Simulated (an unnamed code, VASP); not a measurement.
ZrO2 in VASP and in the unnamed code

Contents of INCAR:

```
SYSTEM = ZrO2
PREC = Accurate
ENCUT = 600
EDIFF = 1E-7
ISMEAR = 0
SIGMA = 0.02
LREAL = .False.
LASPH = .True.
NELM = 120
ALGO = Normal
ISIF = 3
LWAVE = .False.
LCHARG = .False.
GGA = PE
IBRION = 2
NSW = 100
EDIFFG = -0.002
GGA_COMPAT = .False.
NELMIN = 4
```

File KPOINTS:

```
Automatic mesh
0
Gamma
  4 6 6
  0 0 0
```

File POSCAR:

```
ZrO2
1.0
    5.2834025400      0.0000000000      0.0000000000
    0.0000000000      5.0746664800      0.0000000000
    0.0000000000      0.0000000000      5.1011080300
Zr O
4 8
Direct
    0.0302740600      0.7335374500      0.7490553700
    0.5302740600      0.2664625500      0.7490553700
    0.9697259400      0.2664625500      0.2490553700
    0.4697259400      0.7335374500      0.2490553700
    0.2298769000      0.4632981100      0.5008350400
    0.3650308500      0.9326396500      0.6061105800
    0.8650308500      0.0673603500      0.6061105800
    0.7298769000      0.5367018900      0.5008350400
    0.1349691500      0.9326396500      0.1061105800
    0.7701231000      0.5367018900      0.0008350400
    0.6349691500      0.0673603500      0.1061105800
    0.2701231000      0.4632981100      0.0008350400
```

Input for the unnamed code:

```yaml
crystal:
  lattice:
    - [5.28340254, 0.0, 0.0]
    - [0.0, 5.07466648, 0.0]
    - [0.0, 0.0, 5.10110803]
  atoms:
    - { symbol: Zr, position: [0.03027406, 0.73353745, 0.74905537] }
    - { symbol: Zr, position: [0.53027406, 0.26646255, 0.74905537] }
    - { symbol: Zr, position: [0.96972594, 0.26646255, 0.24905537] }
    - { symbol: Zr, position: [0.46972594, 0.73353745, 0.24905537] }
    - { symbol: O, position: [0.2298769, 0.46329811, 0.50083504] }
    - { symbol: O, position: [0.36503085, 0.93263965, 0.60611058] }
    - { symbol: O, position: [0.86503085, 0.06736035, 0.60611058] }
    - { symbol: O, position: [0.7298769, 0.53670189, 0.50083504] }
    - { symbol: O, position: [0.13496915, 0.93263965, 0.10611058] }
    - { symbol: O, position: [0.7701231, 0.53670189, 0.00083504] }
    - { symbol: O, position: [0.63496915, 0.06736035, 0.10611058] }
    - { symbol: O, position: [0.2701231, 0.46329811, 0.00083504] }
basis:
  ecutwfc: 420
kpoints:
  mp_grid: { grid: [4, 6, 6] }
hamiltonian:
  xc: pbe
  pseudopotentials: { kind: paw, paw: { folder: soft_1 } }
scf:
  occupations: { method: gaussian, width: 0.02 }
output:
  forces: true
  stress: true
  eigenvalues: true
  write_density: true
  write_potential: true
  elf: true
  volumetric_format: npy
relax:
  adjacent_minimum: "off"
  f_tol: 0.002
  max_steps: 80
  cell: { stress_tol: 0.02 }
```

Alike in both runs: task relaxation of cell and atoms; functional PBE; k mesh 4 × 6 × 6; occupations gaussian, width 0.02 eV; no spin polarisation.

|  | VASP | unnamed code |
| --- | --- | --- |
| version | VASP 6.6.1 | unnamed code |
| potentials or method | VASP PAW PBE potentials, release 64 (Zr_sv, O), cutoff 600 eV | scalar-relativistic, plane waves, PAW |
| valence electrons in the cell | 96 | 96 |

The unnamed code gave:

```
gap on the k mesh at the Fermi level, each at its own relaxed structure (eV) : 3.87
relaxed volume (Å³/atom)                                                     : 11.60
relaxed cell length with the largest relative difference (Å)                 : 5.325
```

What did VASP give for the same quantities?

gap on the k mesh at the Fermi level, each at its own relaxed structure (eV): 3.85; relaxed volume (Å³/atom): 11.60; relaxed cell length with the largest relative difference (Å): 5.322.

Time and hardware:

- unnamed code: 27 s of wall time on 8 threads of an Intel Xeon 6975P-C (Granite Rapids), started by `dft run input.yaml --threads 8 --pin off --max-ram 22528MiB --backend cpu --events-out ev --progress --plain --runs-dir out`.

Each run was timed once on a shared host, so it is rough. The unnamed code's time covers its whole relaxation, of 10 steps. The unnamed code was a development build.
